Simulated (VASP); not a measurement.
# Zn4Se3S: single point with PBEsol

The system is Zn4Se3S.

```
Zn S Se
1.0
    -2.78020    2.78020    0.00000
    -2.78028   -5.56048    2.77817
     2.78190    2.78190    5.56130
Zn S Se
4 1 3
Direct
  0.00766 0.01532 0.00253
  0.74543 0.49086 0.23777
  0.49858 0.99717 0.49962
  0.24848 0.49696 0.76061
  0.18805 0.37609 0.06318
  0.93561 0.87122 0.30815
  0.68767 0.37534 0.56168
  0.43852 0.87704 0.81645
```

```
Program             : VASP 6.6.1
Task                : single point
Functional          : PBEsol
Potentials or basis : VASP PAW PBE potentials, release 64 (Zn, S, Se)
Cutoff              : 520 eV
k mesh              : 6 × 6 × 4
Occupations         : gaussian, width 0.1 eV
Spin                : no spin polarisation
```

- Pressure: 0.4 GPa
- Largest force: 0.046 eV/Å
- Band gap on the k mesh: 1.36 eV

Forces on the atoms (eV/Å):
```
Zn   0.018  0.018 -0.032
Zn  -0.017 -0.017  0.039
Zn   0.019  0.019  0.001
Zn  -0.012 -0.012 -0.031
S   -0.015 -0.015  0.026
Se   0.010  0.010 -0.018
Se   0.000  0.000  0.015
Se  -0.004 -0.004  0.000
```

Levels at points of the mesh, in eV from the valence-band top:
```csv
k point,band 34,band 35,band 36,band 37,band 38,band 39
"(0.00, 0.00, 0.00)",-0.08,-0.03,0.00,1.36,2.60,3.60
"(0.50, 0.00, 0.00)",-2.14,-1.53,-1.27,4.27,4.28,4.30
"(0.00, 0.50, 0.00)",-0.58,-0.36,-0.36,2.51,2.69,2.83
"(0.00, 0.00, 0.50)",-0.90,-0.73,-0.73,3.33,3.53,3.91
"(0.50, 0.00, 0.50)",-1.56,-0.97,-0.94,2.58,2.79,3.43
"(0.00, 0.50, 0.50)",-1.51,-0.70,-0.42,3.35,3.57,3.75
```

Wall time 8.8 min on 1 thread of Intel Xeon 8481C, with other jobs on the host, peak memory 0.49 GiB.

Caveat: the PAW data sets were made with another functional, which shifts forces and pressure a little.
